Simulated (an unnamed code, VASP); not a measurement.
**Two plane-wave programs on ZrB**

```
CELL_PARAMETERS angstrom
2.43110 2.43110 0.00000
-2.43110 2.43110 0.00000
0.00000 0.00000 4.95945
ATOMIC_POSITIONS crystal
Zr 0.00000 0.00000 0.00000
Zr 0.50000 0.50000 0.50000
B 0.50000 0.50000 0.00000
B 0.00000 0.00000 0.50000
```

Change from the starting cell: strain along c alone, the other axes held, atoms relaxed: +2.0 %.

Alike in both runs: task single point; functional PBEsol; k mesh 16 × 16 × 12; occupations gaussian, width 0.1 eV; no spin polarisation.

|  | VASP | unnamed code |
| --- | --- | --- |
| version | VASP 6.6.1 | unnamed code |
| potentials or method | VASP PAW PBE potentials, release 64 (Zr_sv, B), cutoff 520 eV | scalar-relativistic, plane waves, PAW |
| valence electrons in the cell | 30 | 30 |

|  | VASP | unnamed code | unnamed code less VASP |
| --- | --- | --- | --- |
| gap on the k mesh at the Fermi level (eV) | none | none | - |
| pressure (GPa) | -2.9 | -3.1 | -0.20 |
| traceless stress, the component that is largest in VASP (GPa) | -3.98 | -3.96 | +0.020 |

VASP's potentials were made for PBE, not for PBEsol. A gap of «none» marks a metal or a gap that the smearing closes. The functional is the same, so the differences come from potentials, cutoffs and numerics.

How long it took:

- unnamed code: 13 s of wall time on 1 thread of an Arm Neoverse V2, started by `dft run input.yaml --threads 1 --pin off --max-ram 2560MiB --backend cpu --events-out ev --progress --plain --runs-dir out`.

Each run was timed once on a host shared with other jobs, which can slow it. A time includes anything else that the run computed. The unnamed code was a development build.
